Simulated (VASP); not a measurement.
Input of a VASP 6.6.1 run:

Contents of INCAR:

```
PREC = Accurate
ENCUT = 400
EDIFF = 1E-8
ISMEAR = -1
SIGMA = 0.05
LREAL = F
LASPH = T
NELM = 120
ALGO = Normal
ISIF = 2
LWAVE = F
LCHARG = F
GGA = PS
LEFG = T
NBANDS = 15
GGA_COMPAT = F
```

The input KPOINTS:

```
regular mesh
0
Gamma
  10 10 10
```

The input POSCAR:

```
BaTe
1.0
    0.0000000000      3.4100000000      3.4441000000
    3.4100000000      0.0000000000      3.4441000000
    3.4100000000      3.4100000000      0.0000000000
Ba Te
1 1
Direct
    0.0000000000      0.0000000000      0.0000000000
    0.5000000000      0.5000000000      0.5000000000
```

Potentials or basis: VASP PAW PBE potentials, release 64 (Ba_sv, Te).

Launch:

```sh
$ cat potpaw_PBE.64/Ba_sv/POTCAR potpaw_PBE.64/Te/POTCAR > POTCAR
$ mpirun -np 1 vasp_std > vasp.out
```

(1) Predict the band gap on the k mesh.

(2) Predict the pressure.

Results:

(1) 1.25 eV (least direct gap 1.63 eV).

(2) 2.0 GPa.

Caveat: the cell differs from its parent crystal (zz strain of +1 %); without QUAD_EFG the Cq values of the log hold for a quadrupole moment of 1 mb, not for the nuclei; the PAW data sets were made with another functional, which shifts forces and pressure a little; spin-orbit coupling is left out, which moves the levels of the heavy elements.

The VASP run behind this (2 atoms in its input) took 48 s of wall time on one MPI rank of Intel Xeon Platinum 8259CL (Skylake/Cascade Lake). The host was shared, so the time is rough.
